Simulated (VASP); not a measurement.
# Sc5Al: relaxation of shape and atoms at fixed volume with PBE

The system is Sc5Al.

```
CELL_PARAMETERS angstrom
3.21896 0.00000 0.00000
0.00000 3.21896 0.00000
0.00000 0.00000 12.91474
ATOMIC_POSITIONS crystal
Sc 0.00000 0.00000 0.64340
Sc 0.50000 0.50000 0.82238
Sc 0.00000 0.00000 0.00000
Sc 0.50000 0.50000 0.17762
Sc 0.00000 0.00000 0.35660
Al 0.50000 0.50000 0.50000
```

* Program: VASP 6.6.1
* Task: relaxation of shape and atoms at fixed volume
* Functional: PBE
* Potentials or basis: VASP PAW PBE potentials, release 64 (Sc_sv, Al)
* Cutoff: 600 eV
* k mesh: 12 × 12 × 4
* Occupations: gaussian, width 0.1 eV
* Spin: no spin polarisation
* Dipole correction: no
* Further INCAR settings: ALGO = Fast; EDIFF = 1e-06; IBRION = 2; EDIFFG = -0.01; NSW = 50; ISIF = 4

The energy gained by relaxing is 0.1 meV/atom. The ionic steps are 5 and the pressure after relaxing is 2.0 GPa. The largest force after relaxing is 0.007 eV/Å and the band gap on the k mesh is zero (bands 29 and 30 overlap by 0.76 eV).

Forces on the atoms (eV/Å):
```
Sc   0.000  0.000 -0.002
Sc   0.000  0.000  0.007
Sc   0.000  0.000  0.000
Sc   0.000  0.000 -0.007
Sc   0.000  0.000  0.002
Al   0.000  0.000  0.000
```

The path:
```csv
step,energy change (eV),largest force (eV/Å),pressure (GPa),volume (Å³)
1,0.0000,0.0483,2.01,133.82
2,-0.0002,0.0349,2.00,133.82
3,-0.0005,0.0187,1.99,133.82
4,-0.0007,0.0165,1.96,133.82
5,-0.0007,0.0070,1.96,133.82
```

Final structure:
```xyz
6
Lattice="3.2175 0.0000 0.0000 0.0000 3.2175 0.0000 0.0000 0.0000 12.9265" Properties=species:S:1:pos:R:3 pbc="T T T"
Sc    3.2175    0.0000    8.3290
Sc    1.6087    1.6087   10.6368
Sc    0.0000    0.0000    0.0000
Sc    1.6087    1.6087    2.2898
Sc    0.0000    0.0000    4.5975
Al    1.6087    1.6087    6.4633
```

Levels at points of the mesh, in eV from the Fermi level:
| k point | band 27 | band 28 | band 29 | band 30 | band 31 | band 32 |
| --- | --- | --- | --- | --- | --- | --- |
| (0.00, 0.00, 0.00) | -0.59 | -0.20 | 0.09 | 0.88 | 1.34 | 1.43 |
| (0.50, 0.00, 0.00) | -0.81 | -0.40 | 0.20 | 0.23 | 0.30 | 0.65 |
| (0.50, 0.50, 0.00) | -0.95 | -0.56 | -0.56 | 0.07 | 0.07 | 0.42 |
| (0.00, 0.00, 0.50) | -0.54 | -0.35 | 0.28 | 0.72 | 1.39 | 1.40 |
| (0.50, 0.00, 0.50) | -0.78 | -0.35 | 0.20 | 0.21 | 0.23 | 0.58 |
| (0.50, 0.50, 0.50) | -1.07 | -0.48 | -0.48 | -0.17 | -0.17 | 0.84 |

It took 34 min on 1 thread of Intel(R) Xeon(R) Platinum 8259CL CPU @ 2.50GHz (Skylake/Cascade Lake) (shared host), peak memory 0.55 GiB.
